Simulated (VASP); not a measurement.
Here is a VASP 6.6.1 calculation.

Contents of POSCAR:

```
CdSiN2
1.0
    2.9655094414      0.0000000000      0.0000000000
   -1.4827547207      2.5682065114      0.0000000000
    0.0000000000      0.0000000000      5.4648269519
Cd Si N
1 1 2
Direct
    0.3333333333      0.6666666667      0.0196523989
    0.6666666667      0.3333333333      0.5179358365
    0.3333333333      0.6666666667      0.4062201431
    0.6666666667      0.3333333333      0.8061916215
```

INCAR.step1

```
SYSTEM = CdSiN2
  ALGO = Normal
  EDIFF = 1E-5
  ENCUT = 520
  GGA = PE
  ISIF = 2
  ISMEAR = 0
  LASPH = .TRUE.
  LREAL = .FALSE.
  LWAVE = .TRUE.
  NBANDS = 21
  NELM = 100
  PREC = Accurate
  SIGMA = 0.01
```

Contents of INCAR.step2:

```
SYSTEM = CdSiN2
  ALGO = Normal
  EDIFF = 1E-7
  ENCUT = 520
  GGA = PE
  HFSCREEN = 0.2079
  ISIF = 2
  ISMEAR = 0
  ISTART = 1
  LASPH = .TRUE.
  LCHARG = .TRUE.
  LELF = .TRUE.
  LHFCALC = .TRUE.
  LREAL = .FALSE.
  LVHAR = .TRUE.
  LWAVE = .FALSE.
  NBANDS = 21
  NELM = 100
  PREC = Accurate
  PRECFOCK = Normal
  SIGMA = 0.01
```

File KPOINTS:

```
k-points
0
G
  6 6 4
  0 0 0
```

Potentials or basis: VASP PAW PBE potentials, release 64 (Cd, Si, N).

The run is started by

```sh
$ cat potpaw_PBE.64/Cd/POTCAR potpaw_PBE.64/Si/POTCAR potpaw_PBE.64/N/POTCAR > POTCAR
$ cp INCAR.step1 INCAR
$ mpirun -np 1 vasp_std > vasp.out
$ cp INCAR.step2 INCAR
$ mpirun -np 1 vasp_std > vasp.out
```

(1) Estimate the pressure.

(2) Estimate the band gap on the k mesh.

(3) Predict the largest force.

## Answers

(1) 34.2 GPa.

(2) 1.29 eV.

(3) 0.204 eV/Å.

Caveat: the cell differs from its parent crystal (strain -4.9%); the stress differs along the axes, from 31 to 41 GPa; the PAW data sets were made with another functional, which shifts forces and pressure a little.

Timing: the HSE06 single point behind this (4 atoms in its input) took 53 min of wall time on one MPI rank of Intel Xeon 6975P-C (Granite Rapids). The host was shared with other jobs.
